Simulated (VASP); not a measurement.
Here is a VASP 6.6.1 calculation.

File INCAR:

```
  ALGO = Normal
  EDIFF = 1E-7
  EDIFFG = -0.04
  ENCUT = 600
  GGA = PE
  GGA_COMPAT = False
  IBRION = 2
  ISIF = 3
  ISMEAR = 0
  LASPH = True
  LCHARG = False
  LREAL = False
  LWAVE = False
  NELM = 120
  NELMIN = 4
  NSW = 90
  PREC = Accurate
  SIGMA = 0.1
```

KPOINTS

```
k-points
0
Gamma
  4 4 4
```

POSCAR

```
Ta3N
1.0
    4.0696946660      0.0000000000      0.0000000000
    0.0000000000      4.0696946660      0.0000000000
    0.0000000000      0.0000000000      4.0696946660
Ta N
3 1
Direct
    0.5000000000      0.0000000000      0.0000000000
    0.0000000000      0.5000000000      0.0000000000
    0.0000000000      0.0000000000      0.5000000000
    0.0000000000      0.0000000000      0.0000000000
```

Potentials or basis: VASP PAW PBE potentials, release 64 (Ta_pv, N).

Launch:

```bash
$ cat potpaw_PBE.64/Ta_pv/POTCAR potpaw_PBE.64/N/POTCAR > POTCAR
$ mpirun -np 1 vasp_std > vasp.out
```

Task: Predict the relaxed cell.

Result: a = 4.200 Å, b = 4.200 Å, c = 4.200 Å, α = 90.00°, β = 90.00°, γ = 90.00°.

Task: What does it give for the space group after relaxing (to 0.1 Å)?

Result: Pm-3m (No. 221).

Task: Predict the relaxed volume.

Result: 18.52 Å³/atom.

Task: What does it give for the band gap on the k mesh?

Result: Zero (bands 19 and 20 overlap by 0.11 eV).

Final structure:
```
CELL_PARAMETERS angstrom
4.19982 0.00000 0.00000
0.00000 4.19982 0.00000
0.00000 0.00000 4.19982
ATOMIC_POSITIONS crystal
Ta 0.50000 0.00000 0.00000
Ta 0.00000 0.50000 0.00000
Ta 0.00000 0.00000 0.50000
N 0.00000 0.00000 0.00000
```

Caveat: the k points lie up to 0.37 Å⁻¹ apart in the final cell; spin-orbit coupling is left out, which moves the levels of the heavy elements.

Run time: the PBE cell relaxation behind this (4 atoms in its input) took 92 s of wall time on one MPI rank of Intel Xeon (Emerald Rapids). The host was shared with other jobs.
